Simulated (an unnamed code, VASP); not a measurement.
Two plane-wave programs on RbBr

File POSCAR:

```
RbBr
1.0
    0.0000000000      3.4608260907      3.4608260907
    3.4608260907      0.0000000000      3.4608260907
    3.4608260907      3.4608260907      0.0000000000
Rb Br
1 1
Direct
    0.0000000000      0.0000000000      0.0000000000
    0.5000000000      0.5000000000      0.5000000000
```

INCAR.step1

```
SYSTEM = RbBr
PREC = Accurate
ENCUT = 400
EDIFF = 1E-5
ISMEAR = 0
SIGMA = 0.01
LREAL = .False.
LASPH = .True.
NELM = 120
ALGO = Normal
ISIF = 2
LWAVE = .True.
LCHARG = .False.
NBANDS = 15
GGA = PE
GGA_COMPAT = .False.
```

File INCAR.step2:

```
SYSTEM = RbBr
PREC = Accurate
ENCUT = 400
EDIFF = 1E-6
ISMEAR = 0
SIGMA = 0.01
LREAL = .False.
LASPH = .True.
NELM = 120
ALGO = Normal
ISIF = 2
LWAVE = .False.
LCHARG = .False.
GGA = PE
LHFCALC = .True.
HFSCREEN = 0.2079
PRECFOCK = Normal
NBANDS = 15
ISTART = 1
GGA_COMPAT = .False.
```

KPOINTS

```
regular mesh
0
Gamma
  4 4 4
  0 0 0
```

Input for the unnamed code:

```yaml
crystal:
  lattice:
    - [0.0, 3.4608260907, 3.4608260907]
    - [3.4608260907, 0.0, 3.4608260907]
    - [3.4608260907, 3.4608260907, 0.0]
  atoms:
    - { symbol: Rb, position: [0.0, 0.0, 0.0] }
    - { symbol: Br, position: [0.5, 0.5, 0.5] }
kpoints:
  mp_grid: { grid: [4, 4, 4] }
hamiltonian:
  xc: hse06
scf:
  occupations: { method: fixed }
  n_extra_bands: 4
output:
  forces: true
  stress: true
  eigenvalues: true
  write_density: true
  write_potential: true
  elf: true
  volumetric_format: npy
```

Alike in both runs: task single point; functional HSE06; k mesh 4 × 4 × 4; no spin polarisation.

|  | VASP | unnamed code |
| --- | --- | --- |
| version | VASP 6.6.1 | unnamed code |
| potentials or method | VASP PAW PBE potentials, release 64 (Rb_sv, Br) | plane waves, PAW |
| plane-wave cutoff (eV) | 400 | 420 |
| occupations | gaussian, width 0.01 eV | fixed |
| valence electrons in the cell | 16 | 16 |

|  | VASP | unnamed code | unnamed code less VASP |
| --- | --- | --- | --- |
| gap on the k mesh at the Fermi level (eV) | 5.44 | 5.44 | +0.001 |
| pressure (GPa) | 0.3 | 0.3 | +0.02 |

The unnamed code's warnings: stress exchange threshold loose, stress scf threshold loose.

Time and hardware:

|  | unnamed code | VASP |
| --- | --- | --- |
| wall time | 26 s | not given |
| run on | 4 threads | 1 core |
| processor | not recorded | Intel Xeon 8259CL |
| launch command | `dft run input.yaml --threads 4 --pin off --max-ram 3686MiB --backend cpu --events-out ev --progress --plain --runs-dir out` | `mpirun -np 1 vasp_std > vasp.out` |

Each time is that of a single run on a shared host, so it is rough. A time includes anything else that the run computed. The unnamed code was a development build. These times show the scale of the cost.
